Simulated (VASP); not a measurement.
BeC2F2, 5 atoms in the cell. The structure is trigonal, space group P-3m1 (No. 164). Conventional cell: a = 2.503 Å, b = 2.503 Å, c = 8.360 Å, α = 90.00°, β = 90.00°, γ = 120.00°. Within 2.3 Å of Be (site symmetry -3m) lie 6 F at 1.72 Å. Within 1.9 Å of C (site symmetry 3m) lie 3 C at 1.44 Å. Within 2.4 Å of F (site symmetry 3m) lie 3 Be at 1.72 Å and 3 F at 2.35 Å. 

```yaml
Program: VASP 6.6.1
Task: single point
Functional: PBE
Dispersion: D3(BJ)
Potentials_or_basis: VASP PAW PBE potentials, release 64 (Be, C, F)
Cutoff: 520 eV
k_mesh: 6 × 6 × 2
Occupations: gaussian, width 0.1 eV
Spin: collinear spin
Starting_moments: "[0.0, 1.0, 1.0, 1.0, 1.0] μB"
Dipole_correction: no
Further_INCAR_settings: ALGO = Normal; EDIFF = 1e-07; NBANDS = 24
```

Potentials or basis: VASP PAW PBE potentials, release 64 (Be, C, F).

Launch:

```console
$ cat potpaw_PBE.64/Be/POTCAR potpaw_PBE.64/C/POTCAR potpaw_PBE.64/F/POTCAR > POTCAR
$ mpirun -np 1 vasp_std > vasp.out
```

Hardware: 1 thread of Intel(R) Xeon(R) Platinum 8488C (Sapphire Rapids), with other jobs on the host.

Estimate the wall time of this run.

Run time: 32 s on 1 thread of Intel(R) Xeon(R) Platinum 8488C (Sapphire Rapids), on a shared host, peak memory 0.19 GiB. Counts: scf iterations 19, k points 14.
